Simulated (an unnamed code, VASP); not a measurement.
Given: the input of a run of VASP 6.6.1 on FeNi.

File INCAR:

```
SYSTEM = FeNi
  ALGO = Fast
  EDIFF = 1E-6
  ENCUT = 520
  GGA = PS
  ISIF = 2
  ISMEAR = -1
  ISPIN = 2
  LASPH = .TRUE.
  LCHARG = .FALSE.
  LMAXMIX = 4
  LORBIT = 11
  LREAL = .FALSE.
  LWAVE = .FALSE.
  MAGMOM = 1 3
  NBANDS = 20
  NELM = 150
  PREC = Accurate
  SIGMA = 0.05
```

KPOINTS

```
k-points
0
G
  10 10 8
  0 0 0
```

POSCAR

```
FeNi
1.0
    2.5330000000      0.0000000000      0.0000000000
    0.0000000000      2.5330000000      0.0000000000
    0.0000000000      0.0000000000      3.5820000000
Ni Fe
1 1
Direct
    0.5003430000      0.4891860000      0.5032510000
    0.0034410000     -0.0071130000      0.0119550000
```

Potentials or basis: VASP PAW PBE potentials, release 64 (Ni, Fe).

Command:

```sh
$ cat potpaw_PBE.64/Ni/POTCAR potpaw_PBE.64/Fe/POTCAR > POTCAR
$ mpirun -np 1 vasp_std > vasp.out
```

**Question.** Translate it to the unnamed code. Potentials there: unnamed-code PAW.

**Answer.** As run (the cutoff follows the program's own potentials):

The input input.yaml:

```yaml
crystal:
  lattice:
    - [2.533, 0.0, 0.0]
    - [0.0, 2.533, 0.0]
    - [0.0, 0.0, 3.582]
  atoms:
    - { symbol: Ni, position: [0.500343, 0.489186, 0.503251], spin: 1.0 }
    - { symbol: Fe, position: [0.003441, -0.007113, 0.011955], spin: 3.0 }
hamiltonian:
  xc: pbesol
  pseudopotentials: { kind: paw }
magnetization:
  spin_polarized: true
kpoints:
  mp_grid: { grid: [10, 10, 8] }
scf:
  occupations: { method: fermi_dirac, width: 0.05 }
output:
  forces: true
  stress: true
  eigenvalues: true
```

Potentials or basis: unnamed-code PAW.

The run is started by

```bash
$ dft run input.yaml --threads 2 --pin off --max-ram 5632MiB --backend cpu --events-out ev --progress --plain --runs-dir out
```

Both were run:

|  | VASP | unnamed code | unnamed code less VASP |
| --- | --- | --- | --- |
| gap on the k mesh at the Fermi level (eV) | none | none | - |
| pressure (GPa) | -11.3 | -11.5 | -0.18 |
| rms of the force components (eV/Å) | 0.135 | 0.137 | +0.0021 |
| net moment per atom (μB) | 1.65 | 1.65 | +0.003 |
| size of the moment on the site where the two differ most (μB) | 0.64 | 0.70 | +0.063 |

VASP's potentials were made for PBE, not for PBEsol. Site moments also hang on the region over which each program counts them. Atom by atom the forces differ by 0.002 eV/Å (rms over components). A gap of «none» marks a metal or a gap that the smearing closes. VASP's potentials hold 18 valence electrons a cell and the unnamed code's 34, so a difference there can come from the potentials and not from the codes.

Run times:

|  | VASP | unnamed code |
| --- | --- | --- |
| wall time | not given | 38 s |
| run on | 1 core | 2 threads |
| processor | Intel Xeon 8259CL | Arm Neoverse V1 |
| launch command | `mpirun -np 1 vasp_std > vasp.out` | `dft run input.yaml --threads 2 --pin off --max-ram 5632MiB --backend cpu --events-out ev --progress --plain --runs-dir out` |

Each run was timed once on a shared host, so it is rough. A run may also have computed things that aren't shown. The unnamed code was a development build. These times show the scale of the cost.
